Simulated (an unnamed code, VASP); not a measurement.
# One calculation of NaI, two programs

INCAR

```
SYSTEM = NaI
PREC = Accurate ; ENCUT = 520
EDIFF = 1E-8 ; ISMEAR = -1
SIGMA = 0.05 ; LREAL = .FALSE.
LASPH = .TRUE. ; NELM = 80
ALGO = Normal ; ISIF = 2
LWAVE = .FALSE. ; LCHARG = .FALSE.
GGA = PE ; LEFG = .TRUE.
NBANDS = 14
```

KPOINTS

```
Automatic mesh
0
G
  10 10 10
  0 0 0
```

File POSCAR:

```
NaI
1.0
    0.0000000000      3.5813786082      3.5813786082
    3.5813786082      0.0000000000      3.5813786082
    3.5813786082      3.5813786082      0.0000000000
Na I
1 1
Direct
    0.0000000000      0.0000000000      0.0000000000
    0.2500000000      0.2500000000      0.2500000000
```

Input for the unnamed code:

```yaml
crystal:
  lattice:
    - [0.0, 3.5813786082, 3.5813786082]
    - [3.5813786082, 0.0, 3.5813786082]
    - [3.5813786082, 3.5813786082, 0.0]
  atoms:
    - { symbol: Na, position: [0.0, 0.0, 0.0] }
    - { symbol: I, position: [0.25, 0.25, 0.25] }
kpoints:
  mp_grid: { grid: [10, 10, 10] }
  band_path:
    path:
      - [0.0, 0.0, 0.0]
      - [-0.5, -0.5, 0.0]
      - [-0.375, -0.375, 0.25]
      - [-0.375, 0.0, 0.375]
      - [0.0, 0.0, 0.0]
      - [0.0, 0.0, 0.5]
      - [-0.5, -0.25, 0.25]
      - [-0.5, -0.5, 0.0]
    npoints: 8
scf:
  occupations: { method: fermi_dirac, width: 0.05 }
hamiltonian:
  xc: pbe
  pseudopotentials: { kind: all_electron, datasets: crystal }
output:
  forces: true
  stress: true
  eigenvalues: true
  efg: { contact_densities: true }
```

Alike in both runs: task electric field gradients; functional PBE; k mesh 10 × 10 × 10; occupations fermi-dirac, width 0.05 eV; no spin polarisation.

|  | VASP | unnamed code |
| --- | --- | --- |
| version | VASP 6.6.1 | unnamed code |
| potentials or method | VASP PAW PBE potentials, release 64 (Na_pv, I), cutoff 520 eV | all-electron PAW with datasets made for the crystal, scalar-relativistic |

```tsv
	VASP	unnamed code	unnamed code less VASP
gap on the k mesh at the Fermi level (eV)	3.77	3.77	+0.003
pressure (GPa)	0.0	0.0	0.00
```

The unnamed code ran all-electron here, and VASP with PAW potentials.

Neither program's run includes spin-orbit coupling.
